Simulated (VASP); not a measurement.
Here is a VASP 6.6.1 calculation.

Contents of INCAR:

```
SYSTEM = RuIBr
PREC     = Accurate       ! precision mode
ENCUT    = 520            ! plane-wave cutoff, eV
EDIFF    = 1E-6           ! SCF threshold, eV
ISMEAR   = -1             ! smearing method
SIGMA    = 0.02           ! smearing width, eV
LREAL    = .False.        ! projectors in reciprocal space
LASPH    = .True.         ! aspherical terms in the spheres
NELM     = 80             ! most SCF steps
ALGO     = Normal         ! electronic algorithm
ISIF     = 2              ! what is computed and relaxed
LWAVE    = .False.        ! write WAVECAR
LCHARG   = .False.        ! write CHGCAR
LDIPOL   = .True.       
IDIPOL   = 3            
DIPOL    = 0.5 0.5 0.291
GGA      = PE             ! functional
NBANDS   = 21             ! bands
```

KPOINTS

```
regular mesh
0
Gamma
  12 12 1
  0 0 0
```

File POSCAR:

```
RuIBr
1.0
    3.7389871815      0.0000000000      0.0000000000
   -1.8694935908      3.2380578836      0.0000000000
    0.0000000000      0.0000000000     30.9649853632
Ru Br I
1 1 1
Direct
    0.3333333333      0.6666666667      0.2846937096
    0.6666666667      0.3333333333      0.3458698790
    0.6666666667      0.3333333333      0.2413890277
```

Potentials or basis: VASP PAW PBE potentials, release 64 (Ru_pv, Br, I).

The run is started by

```bash
$ cat potpaw_PBE.64/Ru_pv/POTCAR potpaw_PBE.64/Br/POTCAR potpaw_PBE.64/I/POTCAR > POTCAR
$ mpirun -np 1 vasp_std > vasp.out
```

Problem. Predict the largest force.

Solution. 0.082 eV/Å.

Problem. Predict the band gap on the k mesh.

Solution. 0.57 eV (least direct gap 0.64 eV).

Forces on the atoms (eV/Å):
```
Ru   0.000  0.000 -0.023
Br   0.000  0.000  0.082
I    0.000  0.000 -0.059
```

Caveat: spin-orbit coupling is left out, which moves the levels of the heavy elements.

Time and hardware: the PBE single point behind this (3 atoms in its input) took 3.6 min of wall time on one MPI rank of Intel Xeon Platinum 8488C (Sapphire Rapids). The host was shared, so the time is rough.
